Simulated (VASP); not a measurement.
SiO2:

```xyz
9
Lattice="4.7430 0.0000 0.0000 -2.3715 4.1075 0.0000 0.0000 0.0000 5.2690" Properties=species:S:1:pos:R:3 pbc="T T T"
Si    2.1585    0.0000    4.3908
Si   -1.0793    1.8693    0.8782
Si    1.2922    2.2382    2.6345
O     1.2217    1.1953    3.8646
O     0.4244    1.6557    1.4044
O     3.0969    0.4603    0.3519
O     0.7254    3.6472    3.1608
O     2.7958    2.4518    2.1082
O    -1.1498    2.9122    4.9171
```

* Program: VASP 6.6.1
* Task: relaxation of the atoms
* Functional: PBE
* Potentials or basis: VASP PAW PBE potentials, release 64 (Si, O)
* Cutoff: 520 eV
* k mesh: 7 × 7 × 6
* Occupations: fermi-dirac, width 0.02 eV
* Spin: no spin polarisation

At the start: pressure 11.3 GPa; volume 11.41 Å³/atom.

Where does the relaxation end?

Over 8 steps the energy falls by 2.5 meV/atom; space group P3_121 (No. 152, to 0.1 Å) before and after.

The path:
```
step  energy change (eV)  largest force (eV/Å)  pressure (GPa)
   1              0.0000                0.2753           11.25
   2             -0.0156                0.1179            9.55
   3             -0.0188                0.0905            8.36
   4             -0.0211                0.0518            8.17
   5             -0.0225                0.0373            7.87
   6             -0.0218                0.1232            7.85
   7             -0.0226                0.0207            7.86
   8             -0.0227                0.0076            7.88
```

Final structure:
```xyz
9
Lattice="4.7430 0.0000 0.0000 -2.3715 4.1075 0.0000 0.0000 0.0000 5.2690" Properties=species:S:1:pos:R:3 pbc="T T T"
Si    2.1433    0.0000    4.3908
Si    3.6713    1.8562    0.8782
Si    1.2998    2.2513    2.6345
O     1.2027    1.2112    3.8789
O     0.4476    1.6472    1.3901
O     3.0927    0.4359    0.3662
O     0.7212    3.6716    3.1464
O     2.8191    2.4604    2.1226
O    -1.1688    2.8963    4.9028
```

Run time: the PBE relaxation behind this (9 atoms in its input) took 3.4 min of wall time on one MPI rank of Intel Xeon 6975P-C (Granite Rapids). Command: `mpirun -np 1 vasp_std > vasp.out`. The host was shared, so the time is rough.
